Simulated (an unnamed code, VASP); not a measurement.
**Mg in VASP and in the unnamed code**

```
CELL_PARAMETERS angstrom
3.15067 0.00000 0.00000
-1.57533 2.72856 0.00000
0.00000 0.00000 5.02407
ATOMIC_POSITIONS crystal
Mg 0.33333 0.66667 0.25000
Mg 0.66667 0.33333 0.75000
```

Alike in both runs: functional LDA; k mesh 12 × 12 × 8; occupations gaussian, width 0.1 eV; no spin polarisation.

The unnamed code relaxed the structure, and its values are those at the end. VASP's run is a single point on that final structure, the one shown.

|  | VASP | unnamed code |
| --- | --- | --- |
| version | VASP 6.6.1 | unnamed code |
| potentials or method | VASP PAW LDA potentials, release 64 (Mg) | scalar-relativistic, plane waves, PAW |
| plane-wave cutoff (eV) | 520 | 600 |
| valence electrons in the cell | 4 | 20 |

```tsv
	VASP	unnamed code	unnamed code less VASP
gap on the k mesh at the Fermi level (eV)	none	none	-
pressure (GPa)	-0.3	0.0	+0.33
```

The unnamed code warns that its potentials were made for another functional, while VASP's fit it. LDA's correlation is that of Perdew and Zunger in VASP and of Perdew and Wang (1992) in the unnamed code. A gap of «none» marks a metal or a gap that the smearing closes. VASP's potentials hold 4 valence electrons a cell and the unnamed code's 20, so a difference there can come from the potentials and not from the codes.

Run times:

|  | VASP | unnamed code |
| --- | --- | --- |
| wall time | not given | 2.1 s |
| run on | 1 core | 4 threads |
| processor | AMD EPYC 7R13 (Zen 3) | AMD EPYC 9R45 (Zen 5) |
| launch command | `mpirun -np 1 vasp_std > vasp.out` | `dft run input.yaml --threads 4 --pin off --max-ram 10240MiB --backend cpu --events-out ev --progress --plain --runs-dir out` |

Each time is that of a single run on a host shared with other jobs, which can slow it. The unnamed code's time covers its whole relaxation, of 5 steps. The unnamed code was a development build. These times show the scale of the cost.
